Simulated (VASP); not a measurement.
# HC5 in VASP: single point with LDA

Aim: the single point of HC5 with LDA.

All numbers are computed with VASP 6.6.1; they aren't measurements. Logs are shortened: lines on timing, memory, paths and dates and some standing lists are left out, and cuts for length are marked.

### Step 1. The cell of the first run

The cell holds a slab with vacuum, 12 atoms: a = 2.497 Å, b = 2.497 Å, c = 24.946 Å, α = 90.00°, β = 90.00°, γ = 120.00°.

### Step 2. Single point, LDA

The input, INCAR:

```
SYSTEM = HC5
PREC = Accurate
ENCUT = 520
EDIFF = 1E-6
ISMEAR = 0
SIGMA = 0.03
LREAL = .False.
LASPH = .True.
NELM = 120
ALGO = Normal
ISIF = 2
LWAVE = .False.
LCHARG = .False.
LDIPOL = .True.
IDIPOL = 3
DIPOL = 0.5 0.5 0.500
NBANDS = 33
GGA_COMPAT = .False.
NELMDL = -8
```

The input, KPOINTS:

```
Automatic mesh
0
Gamma
  12 12 1
  0 0 0
```

The input, POSCAR:

```
HC5
1.0
    2.4973161765      0.0000000287      0.0000000000
   -1.2486581131      2.1627392358      0.0000000000
    0.0000000000      0.0000000000     24.9459535245
C H
10 2
Direct
    1.0000000000      0.0000000000      0.3272329345
    0.6666666667      0.3333333333      0.3464800530
    0.6666666667      0.3333333333      0.4080945796
    0.3333333333      0.6666666667      0.4284637520
    0.3333333333      0.6666666667      0.4897887038
    0.0000000000      0.0000000000      0.5102133463
    0.0000000000      0.0000000000      0.5715382586
    0.6666666667      0.3333333333      0.5919073740
    0.6666666667      0.3333333333      0.6535219177
    0.3333333333      0.6666666667      0.6727690410
    0.3333333333      0.6666666667      0.7174536915
    1.0000000000      0.0000000000      0.2825482784
```

Potentials or basis: VASP PAW LDA potentials, release 64 (C, H).

Run with:

```console
> cat potpaw_LDA.64/C/POTCAR potpaw_LDA.64/H/POTCAR > POTCAR
> mpirun -np 1 vasp_std > vasp.out
```

OUTCAR:

```text
SYSTEM = HC5
   PREC = Accurate
   ENCUT = 520
   EDIFF = 1E-6
   ISMEAR = 0
   LREAL = .False.
   LASPH = .True.
   NELM = 120
   ISIF = 2
   NELMDL = -8

 ion  position               nearest neighbor table
   1  0.000  0.000  0.327-  12 1.11   2 1.52   2 1.52   2 1.52
   2  0.667  0.333  0.346-   1 1.52   1 1.52   1 1.52   3 1.54
   3  0.667  0.333  0.408-   4 1.53   4 1.53   4 1.53   2 1.54
   4  0.333  0.667  0.428-   3 1.53   3 1.53   3 1.53   5 1.53
   5  0.333  0.667  0.490-   6 1.53   6 1.53   6 1.53   4 1.53
   6  0.000  0.000  0.510-   5 1.53   5 1.53   5 1.53   7 1.53
   7  0.000  0.000  0.572-   8 1.53   8 1.53   8 1.53   6 1.53
   8  0.667  0.333  0.592-   7 1.53   7 1.53   7 1.53   9 1.54
   9  0.667  0.333  0.654-  10 1.52  10 1.52  10 1.52   8 1.54
  10  0.333  0.667  0.673-  11 1.11   9 1.52   9 1.52   9 1.52
  11  0.333  0.667  0.717-  10 1.11
  12  0.000  0.000  0.283-   1 1.11

  LATTYP: Found a hexagonal cell.
 ALAT       =     2.4973161765
 C/A-ratio  =     9.9891050077

  Lattice vectors:

 A1 = (   2.4973161765,   0.0000000287,   0.0000000000)
 A2 = (  -1.2486581131,   2.1627392358,   0.0000000000)
 A3 = (   0.0000000000,   0.0000000000,  24.9459535245)

Analysis of symmetry for initial positions (statically):
=====================================================================
 Subroutine PRICEL returns:
 Original cell was already a primitive cell.

 Routine SETGRP: Setting up the symmetry group for a
 hexagonal supercell.

 Subroutine GETGRP returns: Found 12 space group operations
 (whereof  6 operations were pure point group operations)
 out of a pool of 24 trial point group operations.

The static configuration has the point symmetry C_3v.
 The point group associated with its full space group is D_3d.

Analysis of symmetry for dynamics (positions and initial velocities):
=====================================================================
 Subroutine PRICEL returns:
 Original cell was already a primitive cell.

 Routine SETGRP: Setting up the symmetry group for a
 hexagonal supercell.

 Subroutine GETGRP returns: Found 12 space group operations
 (whereof  6 operations were pure point group operations)
 out of a pool of 24 trial point group operations.

The dynamic configuration has the point symmetry C_3v.
 The point group associated with its full space group is D_3d.

 Subroutine INISYM returns: Found 12 space group operations
 (whereof  6 operations are pure point group operations),
 and found     1 'primitive' translations

----------------------------------------------------------------------------------------

                                     Primitive cell

  volume of cell :     134.7342

  direct lattice vectors                    reciprocal lattice vectors
     2.497316177  0.000000029  0.000000000     0.400429871  0.231188300  0.000000000
    -1.248658113  2.162739236  0.000000000    -0.000000005  0.462376590  0.000000000
     0.000000000  0.000000000 24.945953524     0.000000000  0.000000000  0.040086662

  length of vectors
     2.497316177  2.497316177 24.945953524     0.462376590  0.462376590  0.040086662

  position of ions in fractional coordinates (direct lattice)
     0.000000000  0.000000000  0.327232935
     0.666666667  0.333333333  0.346480053
     0.666666667  0.333333333  0.408094580
     0.333333333  0.666666667  0.428463752
     0.333333333  0.666666667  0.489788704
     0.000000000  0.000000000  0.510213346
     0.000000000  0.000000000  0.571538259
     0.666666667  0.333333333  0.591907374
     0.666666667  0.333333333  0.653521918
     0.333333333  0.666666667  0.672769041
     0.333333333  0.666666667  0.717453691
     0.000000000  0.000000000  0.282548278

  ion indices of the primitive-cell ions
   primitive index   ion index
                 1           1
                 2           2
                 3           3
                 4           4
                 5           5
                 6           6
                 7           7
                 8           8
                 9           9
                10          10
                11          11
                12          12

----------------------------------------------------------------------------------------

 KPOINTS: Automatic mesh

Automatic generation of k-mesh.
 Grid dimensions read from file:
 generate k-points for:   12   12    1

 Generating k-lattice:

  Cartesian coordinates                     Fractional coordinates (reciprocal lattice)
     0.033369156  0.019265692  0.000000000     0.083333333 -0.000000000  0.000000000
    -0.000000000  0.038531383  0.000000000    -0.000000000  0.083333333  0.000000000
     0.000000000  0.000000000  0.040086662     0.000000000  0.000000000  1.000000000

  Length of vectors
     0.038531383  0.038531383  0.040086662

  Shift w.r.t. Gamma in fractional coordinates (k-lattice)
     0.000000000  0.000000000  0.000000000

 Subroutine IBZKPT returns following result:
 ===========================================

 Found     19 irreducible k-points:

 Following reciprocal coordinates:
            Coordinates               Weight
  0.000000  0.000000  0.000000      1.000000
  0.083333  0.000000  0.000000      6.000000
  0.166667  0.000000  0.000000      6.000000
  0.250000  0.000000  0.000000      6.000000
  0.333333  0.000000  0.000000      6.000000
  0.416667  0.000000  0.000000      6.000000
[... 11 lines left out ...]
  0.333333  0.250000  0.000000     12.000000
  0.333333  0.333333  0.000000      2.000000
   k-points           NKPTS =     19   k-points in BZ     NKDIM =     19   number of bands    NBANDS=     33
   number of dos      NEDOS =    301   number of ions     NIONS =     12
   total plane-waves  NPLWV =  76800
   dimension x,y,z NGX =    20 NGY =   20 NGZ =  192
   dimension x,y,z NGXF=    40 NGYF=   40 NGZF=  384
   ions per type =              10   2
   NGX,Y,Z   is equivalent  to a cutoff of  13.31, 13.31, 12.80 a.u.
   NGXF,Y,Z  is equivalent  to a cutoff of  26.63, 26.63, 25.59 a.u.
 SYSTEM =  HC5
   PREC   = accura    normal or accurate (medium, high low for compatibility)
   ISTART =      0    job   : 0-new  1-cont  2-samecut
   ICHARG =      2    charge: 1-file 2-atom 10-const
   ISPIN  =      1    spin polarized calculation?
   LNONCOLLINEAR =      F non collinear calculations
   LSORBIT =      F    spin-orbit coupling
   LASPH  =      T    aspherical Exc in radial PAW
   ENCUT  =  520.0 eV  38.22 Ry    6.18 a.u.   4.64  4.64 46.38*2*pi/ulx,y,z
   NELM   =    120;   NELMIN=  2; NELMDL= -8     # of ELM steps
   EDIFF  = 0.1E-05   stopping-criterion for ELM
   LREAL  =      F    real-space projection
   EDIFFG = 0.1E-04   stopping-criterion for IOM
   NSW    =      0    number of steps for IOM
   IBRION =     -1    ionic relax: 0-MD 1-quasi-New 2-CG
   NFREE  =      0    steps in history (QN), initial steepest desc. (CG)
   ISIF   =      2    stress and relaxation
   ISYM   =      2    0-nonsym 1-usesym 2-fastsym
   POTIM  = 0.5000    time-step for ionic-motion
   TEBEG  =    0.0;   TEEND  =   0.0 temperature during run
   PSTRESS=    0.0 pullay stress
   NELECT =      42.0000    total number of electrons
   NUPDOWN=      -1.0000    fix difference up-down
   EMIN   =  10.00;   EMAX   =-10.00  energy-range for DOS
   EFERMI =   0.00;   METHOD = LEGACY
   ISMEAR =     0;   SIGMA  =   0.03  broadening in eV -4-tet -1-fermi 0-gaus
   EFERMI_NEDOS =   21; number of points for ismear=-14 and -15
   IALGO  =     38    algorithm
   IMIX   =      4    mixing-type and parameters
     AMIX     =   0.40;   BMIX     =  1.00
     AMIX_MAG =   1.60;   BMIX_MAG =  1.00
  volume/ion in A,a.u.               =      11.23        75.77
  Fermi-wavevector in a.u.,A,eV,Ry     =   1.110023  2.097639 16.764434  1.232151
  Thomas-Fermi vector in A             =   2.246570
   LORBIT       =      0    0 simple, 1 ext, 2 COOP (PROOUT), +10 PAW based schemes
   GGA     = CA    functional components
   LHFCALC =     F    Hartree Fock is set to
   AEXX    =    0.0000 exact exchange contribution
   IVDW    =     0    specifies the selected vdW correction
   LEPSILON=     F    determine dielectric tensor
   LRPA    =     F    only Hartree local field effects (RPA)
 non-spin polarized calculation
 Gauss-broadening in eV      SIGMA  =   0.03
  energy-cutoff  :      520.00
  volume of cell :      134.73
 maximum number of plane-waves:      3661
 NGX is ok and might be reduce to    20

 number of electron      42.0000001 magnetization

 dipolmoment           0.000000      0.000000     -0.000010 electrons x Angstroem

 Free energy of the ion-electron system (eV)
  ---------------------------------------------------
  ext. energy  EPLUGINS =         0.00000000
  ---------------------------------------------------
  free energy    TOTEN  =      -108.64672632 eV

  energy without entropy =     -108.64672632  energy(sigma->0) =     -108.64672632

 E-fermi :   2.1044     XC(G=0):  -6.7634

 val. band max:        1.9813705065   @ k =   0.0000   0.0000   0.0000
 cond. band min:       4.7839613005   @ k =   0.0000   0.0000   0.0000
 fundamental gap:      2.8025907940
 Fermi energy:         2.1044323610

 k-point     1 :       0.0000    0.0000    0.0000
  band No.  band energies     occupation
      1     -19.2353      2.00000
      2     -18.5665      2.00000
      3     -17.4810      2.00000
      4     -16.0251      2.00000
      5     -14.3866      2.00000
      6     -10.7490      2.00000
[... 25 lines left out ...]
     32       9.9516      0.00000
     33      10.0665      0.00000
[... 617 lines left out ...]
      3     -11.6883      2.00000
      4     -11.5929      2.00000
      5     -10.3793      2.00000
      6     -10.3789      2.00000
[... 25 lines left out ...]
     32      13.7171      0.00000
     33      14.2870      0.00000

------------------------ aborting loop because EDIFF is reached ----------------------------------------

 vacuum level on the upper side and lower side of the slab       (xc-potential included)        -0.131        -0.131

  FORCE on cell =-STRESS in cart. coord.  units (eV):
  Direction    XX          YY          ZZ          XY          YZ          ZX
  --------------------------------------------------------------------------------------
  -------------------------------------------------------------------------------------
  Total        0.5956801      0.5956801      0.5628382      0.0000000      0.0000000      0.0000000
  in kB        7.0834671      7.0834671      6.6929309      0.0000000      0.0000000      0.0000000
  external PRESSURE =       6.9532884 kB  Pullay stress =       0.0000000 kB

 VOLUME and BASIS-vectors are now :
 -----------------------------------------------------------------------------
  energy-cutoff  :      520.00
  volume of cell :      134.73
      direct lattice vectors                 reciprocal lattice vectors
     2.497316177  0.000000029  0.000000000     0.400429871  0.231188300  0.000000000
    -1.248658113  2.162739236  0.000000000    -0.000000005  0.462376590  0.000000000
     0.000000000  0.000000000 24.945953524     0.000000000  0.000000000  0.040086662

 POSITION                                       TOTAL-FORCE (eV/Angst)
 -----------------------------------------------------------------------------------
      0.00000      0.00000      8.16314        -0.000000      0.000000     -0.007268
      1.24866      0.72091      8.64328        -0.000000     -0.000000     -0.005454
      1.24866      0.72091     10.18031        -0.000000      0.000000     -0.010250
     -0.00000      1.44183     10.68844         0.000000     -0.000000      0.008469
     -0.00000      1.44183     12.21825         0.000000     -0.000000      0.006966
      0.00000      0.00000     12.72776         0.000000      0.000000     -0.006966
      0.00000      0.00000     14.25757        -0.000000      0.000000     -0.008469
      1.24866      0.72091     14.76569        -0.000000     -0.000000      0.010250
      1.24866      0.72091     16.30273         0.000000      0.000000      0.005454
     -0.00000      1.44183     16.78287         0.000000     -0.000000      0.007268
     -0.00000      1.44183     17.89757         0.000000     -0.000000      0.053566
      0.00000      0.00000      7.04844         0.000000      0.000000     -0.053566
 -----------------------------------------------------------------------------------
    total drift:                                0.000000     -0.000000     -0.002034

  FREE ENERGIE OF THE ION-ELECTRON SYSTEM (eV)
  ---------------------------------------------------
  free  energy   TOTEN  =      -108.6467263200 eV

  energy  without entropy=     -108.6467263200  energy(sigma->0) =     -108.64672632

 vacuum level on the upper side and lower side of the slab         5.719         5.720
```

It took 2.4 min on 1 thread of Intel Xeon 8481C, shared host; peak memory 0.24 GiB.

Results:

```
Free energy            : -108.6467 eV
Largest force          : 0.054 eV/Å
Band gap on the k mesh : 2.80 eV
```

Forces in eV/Å, atoms in the order of the input:
```
C    0.000  0.000 -0.007
C    0.000  0.000 -0.005
C    0.000  0.000 -0.010
C    0.000  0.000  0.008
C    0.000  0.000  0.007
C    0.000  0.000 -0.007
C    0.000  0.000 -0.008
C    0.000  0.000  0.010
C    0.000  0.000  0.005
C    0.000  0.000  0.007
H    0.000  0.000  0.054
H    0.000  0.000 -0.054
```
